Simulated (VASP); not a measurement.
The system is LaSi3S3.

```
La Si S
1.0
     5.41207    0.00000    0.00000
     0.00000    5.41207    0.00000
     0.00000    0.00000    5.41207
La Si S
1 3 3
Cartesian
  2.7060 2.7060 2.7060
  2.7060 0.0000 0.0000
  0.0000 2.7060 0.0000
  0.0000 0.0000 2.7060
  0.0000 2.7060 2.7060
  2.7060 0.0000 2.7060
  2.7060 2.7060 0.0000
```

The cell was generated, and may not be a known phase.

```yaml
Program: VASP 6.6.1
Task: relaxation of cell and atoms
Functional: PBE
Potentials_or_basis: VASP PAW PBE potentials, release 64 (La, Si, S)
Cutoff: 500 eV
k_mesh: 3 × 3 × 3
Occupations: gaussian, width 0.2 eV
Spin: no spin polarisation
```

At the start: pressure 2.5 GPa; volume 22.65 Å³/atom.

Where does the relaxation end?

Over 3 steps the energy falls by 6.9 meV/atom and the volume is 23.57 Å³/atom (+4.1 %); space group Pm-3m (No. 221, to 0.1 Å) before and after.

Step by step:
```
step  energy change (eV)  largest force (eV/Å)  pressure (GPa)  volume (Å³)
   1              0.0000                0.0000            2.48       158.52
   2             -0.0454                0.0000           -0.57       166.69
   3             -0.0484                0.0000            0.00       165.00
```

Final structure:
```
CELL_PARAMETERS angstrom
5.48477 0.00000 0.00000
0.00000 5.48477 0.00000
0.00000 0.00000 5.48477
ATOMIC_POSITIONS crystal
La 0.50000 0.50000 0.50000
Si 0.50000 0.00000 0.00000
Si 0.00000 0.50000 0.00000
Si 0.00000 0.00000 0.50000
S 0.00000 0.50000 0.50000
S 0.50000 0.00000 0.50000
S 0.50000 0.50000 0.00000
```

Caveat: the k points lie up to 0.38 Å⁻¹ apart in the final cell, too coarse for converged energies and pressures of a metal; an odd number of electrons without spin polarisation forces a metal; a magnetic or distorted state may lie lower.

Timing: the PBE cell relaxation behind this (7 atoms in its input) took 71 s (wall time) on one MPI rank of Intel Xeon 8481C. The command was `mpirun -np 1 vasp_std > vasp.out`. The host was shared with other jobs.
